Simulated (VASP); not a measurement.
**SnO2: single point with HSE06**

SnO2, a slab with vacuum:

```
CELL_PARAMETERS angstrom
3.18893 0.00000 0.00000
-1.59447 2.76170 0.00000
0.00000 0.00000 28.53365
ATOMIC_POSITIONS crystal
Sn 0.00000 0.00000 0.31542
O 0.33333 0.66667 0.35015
O 0.66667 0.33333 0.28068
```

```
Program                            : VASP 6.6.1
Task                               : single point
Functional                         : HSE06
Potentials or basis                : VASP PAW PBE potentials, release 64 (Sn_d, O)
Cutoff                             : 520 eV
k mesh                             : 6 × 6 × 1
Occupations                        : gaussian, width 0.01 eV
Spin                               : non-collinear spin, zero start, spin-orbit coupling
Starting moments                   : [[0.0, 0.0, 0.0], [0.0, 0.0, 0.0], [0.0, 0.0, 0.0]] μB
Dipole correction                  : yes
Grid for exact exchange (PRECFOCK) : Normal
Further INCAR settings             : ALGO = Normal; EDIFF = 1e-06; NBANDS = 39
Share of exact exchange            : 0.25
Screening parameter                : 0.2079 1/Å
```

The largest force is 0.151 eV/Å, the net moment is 0.00 μB per cell and the valence electrons inside the program's atomic spheres are Sn 12.33; O 5.06. The work function of the upper face is 9.51 eV and the work function of the lower face is 9.51 eV.

Forces in eV/Å, atoms in the order of the input:
```
Sn   0.000  0.000  0.000
O    0.000  0.000 -0.151
O    0.000  0.000  0.151
```

Moments on the atoms (μB; x, y, z):
```
Sn  0.00 0.00 0.00
O   0.00 0.00 0.00
O   0.00 0.00 0.00
```

Run time: 25 min on 4 MPI ranks on Intel(R) Xeon(R) Platinum 8488C (Sapphire Rapids), on a shared host, peak memory 0.95 GiB a rank.

Caveat: the k points lie up to 0.38 Å⁻¹ apart; the PAW data sets were made with another functional, which shifts forces and pressure a little.
